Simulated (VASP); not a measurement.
# Si (Fd-3m) in VASP: a series of runs

Si is run at these levels: PBE; tasks: single point, relaxation of cell and atoms.

All numbers are computed with VASP 6.6.1; they aren't measurements. Logs are shortened: lines on timing, memory, paths and dates and some standing lists are left out, and cuts for length are marked.

### 1 The cell of the first run

The structure is cubic, space group Fd-3m (No. 227). Conventional cell: a = 5.470 Å, b = 5.470 Å, c = 5.470 Å, α = 90.00°, β = 90.00°, γ = 90.00°. Si (site symmetry -43m) has 4 Si at 2.37 Å within 3.1 Å.

### 2 Single point, PBE

Contents of INCAR:

```
PREC = Accurate ; ENCUT = 500
EDIFF = 1E-6 ; ISMEAR = 0
SIGMA = 0.01 ; LREAL = F
LASPH = T ; NELM = 120
ALGO = Normal ; ISIF = 2
LWAVE = F ; LCHARG = F
GGA = PE ; NBANDS = 11
GGA_COMPAT = F
```

Contents of KPOINTS:

```
Automatic mesh
0
Gamma
  9 9 9
```

Contents of POSCAR:

```
Si
1.0
    0.0000000000      2.7348634838      2.7348634838
    2.7348634838      0.0000000000      2.7348634838
    2.7348634838      2.7348634838      0.0000000000
Si
2
Direct
    0.7500000000      0.7500000000      0.7500000000
    0.5000000000      0.5000000000      0.5000000000
```

Potentials or basis: VASP PAW PBE potentials, release 64 (Si).

Command:

```
cat potpaw_PBE.64/Si/POTCAR > POTCAR
mpirun -np 1 vasp_std > vasp.out
```

OUTCAR:

```text
PREC = Accurate
   ENCUT = 500
   EDIFF = 1E-6
   ISMEAR = 0
   LREAL = F
   LASPH = T
   NELM = 120
   ISIF = 2
   GGA = PE

 ion  position               nearest neighbor table
   1  0.750  0.750  0.750-   2 2.37   2 2.37   2 2.37   2 2.37
   2  0.500  0.500  0.500-   1 2.37   1 2.37   1 2.37   1 2.37

  LATTYP: Found a face centered cubic cell.
 ALAT       =     5.4697269676

  Lattice vectors:

 A1 = (   0.0000000000,   2.7348634838,   2.7348634838)
 A2 = (   2.7348634838,   0.0000000000,   2.7348634838)
 A3 = (   2.7348634838,   2.7348634838,   0.0000000000)

Analysis of symmetry for initial positions (statically):
=====================================================================
 Subroutine PRICEL returns:
 Original cell was already a primitive cell.

 Routine SETGRP: Setting up the symmetry group for a
 face centered cubic supercell.

 Subroutine GETGRP returns: Found 48 space group operations
 (whereof 24 operations were pure point group operations)
 out of a pool of 48 trial point group operations.

The static configuration has the point symmetry T_d .
 The point group associated with its full space group is O_h .

Analysis of symmetry for dynamics (positions and initial velocities):
=====================================================================
 Subroutine PRICEL returns:
 Original cell was already a primitive cell.

 Routine SETGRP: Setting up the symmetry group for a
 face centered cubic supercell.

 Subroutine GETGRP returns: Found 48 space group operations
 (whereof 24 operations were pure point group operations)
 out of a pool of 48 trial point group operations.

The dynamic configuration has the point symmetry T_d .
 The point group associated with its full space group is O_h .

 Subroutine INISYM returns: Found 48 space group operations
 (whereof 24 operations are pure point group operations),
 and found     1 'primitive' translations

----------------------------------------------------------------------------------------

                                     Primitive cell

  volume of cell :      40.9107

  direct lattice vectors                    reciprocal lattice vectors
     0.000000000  2.734863484  2.734863484    -0.182824482  0.182824482  0.182824482
     2.734863484  0.000000000  2.734863484     0.182824482 -0.182824482  0.182824482
     2.734863484  2.734863484  0.000000000     0.182824482  0.182824482 -0.182824482

  length of vectors
     3.867681030  3.867681030  3.867681030     0.316661292  0.316661292  0.316661292

  position of ions in fractional coordinates (direct lattice)
     0.750000000  0.750000000  0.750000000
     0.500000000  0.500000000  0.500000000

  ion indices of the primitive-cell ions
   primitive index   ion index
                 1           1
                 2           2

----------------------------------------------------------------------------------------

 KPOINTS: Automatic mesh

Automatic generation of k-mesh.
 Grid dimensions read from file:
 generate k-points for:    9    9    9

 Generating k-lattice:

  Cartesian coordinates                     Fractional coordinates (reciprocal lattice)
    -0.020313831  0.020313831  0.020313831     0.111111111  0.000000000  0.000000000
     0.020313831 -0.020313831  0.020313831     0.000000000  0.111111111  0.000000000
     0.020313831  0.020313831 -0.020313831     0.000000000  0.000000000  0.111111111

  Length of vectors
     0.035184588  0.035184588  0.035184588

  Shift w.r.t. Gamma in fractional coordinates (k-lattice)
     0.000000000  0.000000000  0.000000000

 Subroutine IBZKPT returns following result:
 ===========================================

 Found     35 irreducible k-points:

 Following reciprocal coordinates:
            Coordinates               Weight
  0.000000  0.000000  0.000000      1.000000
  0.111111  0.000000  0.000000      8.000000
  0.222222  0.000000  0.000000      8.000000
  0.333333  0.000000  0.000000      8.000000
  0.444444  0.000000  0.000000      8.000000
  0.111111  0.111111  0.000000      6.000000
[... 16 lines left out ...]
 -0.333333  0.333333  0.000000     12.000000
  0.444444  0.444444  0.000000      6.000000
 [... further k-points ...]
   k-points           NKPTS =     35   k-points in BZ     NKDIM =     35   number of bands    NBANDS=     11
   number of dos      NEDOS =    301   number of ions     NIONS =      2
   total plane-waves  NPLWV =  21952
   dimension x,y,z NGX =    28 NGY =   28 NGZ =   28
   dimension x,y,z NGXF=    56 NGYF=   56 NGZF=   56
   ions per type =               2
   NGX,Y,Z   is equivalent  to a cutoff of  12.04, 12.04, 12.04 a.u.
   NGXF,Y,Z  is equivalent  to a cutoff of  24.07, 24.07, 24.07 a.u.
 SYSTEM =  unknown system
   PREC   = accura    normal or accurate (medium, high low for compatibility)
   ISTART =      0    job   : 0-new  1-cont  2-samecut
   ICHARG =      2    charge: 1-file 2-atom 10-const
   ISPIN  =      1    spin polarized calculation?
   LNONCOLLINEAR =      F non collinear calculations
   LSORBIT =      F    spin-orbit coupling
   LASPH  =      T    aspherical Exc in radial PAW
   ENCUT  =  500.0 eV  36.75 Ry    6.06 a.u.   7.05  7.05  7.05*2*pi/ulx,y,z
   NELM   =    120;   NELMIN=  2; NELMDL= -5     # of ELM steps
   EDIFF  = 0.1E-05   stopping-criterion for ELM
   LREAL  =      F    real-space projection
   EDIFFG = 0.1E-04   stopping-criterion for IOM
   NSW    =      0    number of steps for IOM
   IBRION =     -1    ionic relax: 0-MD 1-quasi-New 2-CG
   NFREE  =      0    steps in history (QN), initial steepest desc. (CG)
   ISIF   =      2    stress and relaxation
   ISYM   =      2    0-nonsym 1-usesym 2-fastsym
   POTIM  = 0.5000    time-step for ionic-motion
   TEBEG  =    0.0;   TEEND  =   0.0 temperature during run
   PSTRESS=    0.0 pullay stress
   NELECT =       8.0000    total number of electrons
   NUPDOWN=      -1.0000    fix difference up-down
   EMIN   =  10.00;   EMAX   =-10.00  energy-range for DOS
   EFERMI =   0.00;   METHOD = LEGACY
   ISMEAR =     0;   SIGMA  =   0.01  broadening in eV -4-tet -1-fermi 0-gaus
   EFERMI_NEDOS =   21; number of points for ismear=-14 and -15
   IALGO  =     38    algorithm
   IMIX   =      4    mixing-type and parameters
     AMIX     =   0.40;   BMIX     =  1.00
     AMIX_MAG =   1.60;   BMIX_MAG =  1.00
  volume/ion in A,a.u.               =      20.46       138.04
  Fermi-wavevector in a.u.,A,eV,Ry     =   0.950224  1.795662 12.285041  0.902925
  Thomas-Fermi vector in A             =   2.078580
   LORBIT       =      0    0 simple, 1 ext, 2 COOP (PROOUT), +10 PAW based schemes
   GGA     = PE    functional components
   LHFCALC =     F    Hartree Fock is set to
   AEXX    =    0.0000 exact exchange contribution
   IVDW    =     0    specifies the selected vdW correction
   LEPSILON=     F    determine dielectric tensor
   LRPA    =     F    only Hartree local field effects (RPA)
 non-spin polarized calculation
 Gauss-broadening in eV      SIGMA  =   0.01
  energy-cutoff  :      500.00
  volume of cell :       40.91
 maximum number of plane-waves:      1049
   NGX = 15   NGY = 15   NGZ = 15

 number of electron       8.0000000 magnetization

 Free energy of the ion-electron system (eV)
  ---------------------------------------------------
  ext. energy  EPLUGINS =         0.00000000
  ---------------------------------------------------
  free energy    TOTEN  =       -10.84826017 eV

  energy without entropy =      -10.84826017  energy(sigma->0) =      -10.84826017

 E-fermi :   5.6836     XC(G=0):  -9.3250

 val. band max:        5.6109683899   @ k =   0.0000   0.0000   0.0000
 cond. band min:       6.2351115958   @ k =   0.4444   0.4444   0.0000
 fundamental gap:      0.6241432059
 Fermi energy:         5.6835785075

 k-point     1 :       0.0000    0.0000    0.0000
  band No.  band energies     occupation
      1      -6.2001      2.00000
      2       5.6110      2.00000
      3       5.6110      2.00000
      4       5.6110      2.00000
      5       8.1676      0.00000
      6       8.1676      0.00000
      7       8.1676      0.00000
      8       8.7386      0.00000
      9      13.3198      0.00000
     10      13.3198      0.00000
     11      13.4860      0.00000

 k-point     2 :       0.1111    0.0000    0.0000
  band No.  band energies     occupation
      1      -6.0415      2.00000
      2       4.2720      2.00000
      3       5.3789      2.00000
      4       5.3789      2.00000
      5       8.0988      0.00000
      6       8.5096      0.00000
      7       8.5096      0.00000
      8       9.8977      0.00000
      9      12.9139      0.00000
     10      12.9139      0.00000
     11      14.1233      0.00000

 k-point     3 :       0.2222    0.0000    0.0000
  band No.  band energies     occupation
      1      -5.5760      2.00000
      2       2.2231      2.00000
      3       4.9624      2.00000
      4       4.9624      2.00000
      5       7.6738      0.00000
      6       9.0337      0.00000
      7       9.0337      0.00000
      8      11.8792      0.00000
      9      12.6903      0.00000
     10      12.6903      0.00000
     11      14.6386      0.00000

 k-point     4 :       0.3333    0.0000    0.0000
  band No.  band energies     occupation
      1      -4.8507      2.00000
      2       0.3431      2.00000
      3       4.6289      2.00000
      4       4.6289      2.00000
      5       7.3016      0.00000
      6       9.1142      0.00000
      7       9.1142      0.00000
      8      13.3920      0.00000
      9      13.5648      0.00000
     10      13.5648      0.00000
     11      14.5883      0.00000

 k-point     5 :       0.4444    0.0000    0.0000
  band No.  band energies     occupation
      1      -4.0801      2.00000
      2      -1.0227      2.00000
      3       4.4550      2.00000
      4       4.4550      2.00000
      5       7.1012      0.00000
      6       8.9843      0.00000
      7       8.9843      0.00000
      8      13.3482      0.00000
      9      15.3131      0.00000
     10      15.3131      0.00000
     11      16.2427      0.00000
[... 211 lines left out ...]
 k-point    21 :       0.4444    0.3333    0.0000
  band No.  band energies     occupation
      1      -3.6068      2.00000
      2      -0.4116      2.00000
      3       2.5386      2.00000
      4       3.0905      2.00000
      5       6.6125      0.00000
      6       7.6724      0.00000
      7      13.0705      0.00000
      8      13.1357      0.00000
      9      16.7726      0.00000
     10      16.9298      0.00000
     11      17.3544      0.00000

 k-point    22 :      -0.4444    0.3333    0.0000
  band No.  band energies     occupation
      1      -2.8318      2.00000
      2      -1.2908      2.00000
      3       1.6572      2.00000
      4       3.1952      2.00000
      5       6.8090      0.00000
      6       9.2460      0.00000
      7      12.7688      0.00000
      8      12.8616      0.00000
      9      14.9661      0.00000
     10      15.0440      0.00000
     11      18.9906      0.00000

 k-point    23 :      -0.3333    0.3333    0.0000
  band No.  band energies     occupation
      1      -3.0051      2.00000
      2      -1.1010      2.00000
      3       1.3031      2.00000
      4       3.5432      2.00000
      5       7.1992      0.00000
      6      11.3874      0.00000
      7      12.0168      0.00000
      8      12.5788      0.00000
      9      12.9029      0.00000
     10      13.2628      0.00000
     11      19.8475      0.00000

 k-point    24 :       0.4444    0.4444    0.0000
  band No.  band energies     occupation
      1      -2.9434      2.00000
      2      -1.2604      2.00000
      3       2.8662      2.00000
      4       2.8662      2.00000
      5       6.2351      0.00000
      6       6.6354      0.00000
      7      14.8251      0.00000
      8      14.8251      0.00000
      9      17.0664      0.00000
     10      17.2497      0.00000
     11      17.2507      0.00000

 [... further k-points ...]

------------------------ aborting loop because EDIFF is reached ----------------------------------------

  FORCE on cell =-STRESS in cart. coord.  units (eV):
  Direction    XX          YY          ZZ          XY          YZ          ZX
  --------------------------------------------------------------------------------------
  -------------------------------------------------------------------------------------
  Total       -0.0130110     -0.0130110     -0.0130110      0.0000000      0.0000000      0.0000000
  in kB       -0.5095455     -0.5095455     -0.5095455      0.0000000      0.0000000      0.0000000
  external PRESSURE =      -0.5095455 kB  Pullay stress =       0.0000000 kB

 VOLUME and BASIS-vectors are now :
 -----------------------------------------------------------------------------
  energy-cutoff  :      500.00
  volume of cell :       40.91
      direct lattice vectors                 reciprocal lattice vectors
     0.000000000  2.734863484  2.734863484    -0.182824482  0.182824482  0.182824482
     2.734863484  0.000000000  2.734863484     0.182824482 -0.182824482  0.182824482
     2.734863484  2.734863484  0.000000000     0.182824482  0.182824482 -0.182824482

 POSITION                                       TOTAL-FORCE (eV/Angst)
 -----------------------------------------------------------------------------------
      4.10230      4.10230      4.10230        -0.000000     -0.000000     -0.000000
      2.73486      2.73486      2.73486         0.000000      0.000000      0.000000
 -----------------------------------------------------------------------------------
    total drift:                                0.000000      0.000000     -0.000000

  FREE ENERGIE OF THE ION-ELECTRON SYSTEM (eV)
  ---------------------------------------------------
  free  energy   TOTEN  =       -10.8482601720 eV

  energy  without entropy=      -10.8482601720  energy(sigma->0) =      -10.84826017
```

It used 10 s of CPU time on 1 thread of Intel(R) Xeon(R) Processor (Emerald Rapids), with other jobs on the host.

Results:

```yaml
Free_energy: -10.8483 eV
Pressure: -0.1 GPa
Band_gap_on_the_k_mesh: 0.62 eV (least direct gap 2.56 eV)
```

Levels at points of the mesh, in eV from the valence-band top:
| k point | band 1 | band 2 | band 3 | band 4 | band 5 | band 6 | band 7 | band 8 |
| --- | --- | --- | --- | --- | --- | --- | --- | --- |
| (0.00, 0.00, 0.00) | -11.81 | 0.00 | 0.00 | 0.00 | 2.56 | 2.56 | 2.56 | 3.13 |

Caveat: an odd mesh through Γ misses points on the zone boundary, where band edges can lie.

### 3 Relaxation of cell and atoms, PBE

This run uses another cell than the first one, of 20.16 Å³/atom.

Contents of INCAR:

```
  PREC = Accurate
  ENCUT = 500
  EDIFF = 1E-7
  ISMEAR = 0
  SIGMA = 0.01
  LREAL = F
  LASPH = T
  NELM = 120
  ALGO = Normal
  ISIF = 3
  LWAVE = F
  LCHARG = F
  GGA = PE
  IBRION = 2
  NSW = 80
  EDIFFG = -0.005
  GGA_COMPAT = F
  NELMIN = 4
```

KPOINTS is that of step 2.

Contents of POSCAR:

```
Si
1.0
    0.0000000000      2.7218512000      2.7218512000
    2.7218512000      0.0000000000      2.7218512000
    2.7218512000      2.7218512000      0.0000000000
Si
2
Direct
    0.7500000000      0.7500000000      0.7500000000
    0.5000000000      0.5000000000      0.5000000000
```

Potentials or basis: VASP PAW PBE potentials, release 64 (Si).

Command:

```
cat potpaw_PBE.64/Si/POTCAR > POTCAR
mpirun -np 1 vasp_std > vasp.out
```

It took 16 s on 1 thread of Intel Xeon 8481C, shared host; peak memory 0.15 GiB.

It converged, with:

| Property | Result |
| --- | --- |
| Free energy | -10.8482 eV |
| Relaxed volume | 20.44 Å³/atom |
| Relaxed cell | a = 3.867 Å, b = 3.867 Å, c = 3.867 Å, α = 60.00°, β = 60.00°, γ = 60.00° |
| Space group after relaxing (to 0.1 Å) | Fd-3m (No. 227) |
| Energy gained by relaxing | 1.1 meV/atom |
| Ionic steps | 3 |
| Pressure after relaxing | 0.0 GPa |
| Band gap on the k mesh | 0.62 eV (least direct gap 2.56 eV) |

Step by step:
```csv
step,energy change (eV),largest force (eV/Å),pressure (GPa),volume (Å³)
1,0.0000,0.0000,1.25,40.33
2,-0.0012,0.0000,-0.79,41.26
3,-0.0021,0.0000,0.01,40.88
```

Final structure:
```
CELL_PARAMETERS angstrom
0.00000 2.73423 2.73423
2.73423 0.00000 2.73423
2.73423 2.73423 0.00000
ATOMIC_POSITIONS crystal
Si 0.75000 0.75000 0.75000
Si 0.50000 0.50000 0.50000
```

Levels at points of the mesh, in eV from the valence-band top:
```csv
k point,band 1,band 2,band 3,band 4,band 5,band 6,band 7,band 8
"(0.00, 0.00, 0.00)",-11.82,0.00,0.00,0.00,2.56,2.56,2.56,3.14
```

Caveat: an odd mesh through Γ misses points on the zone boundary, where band edges can lie.
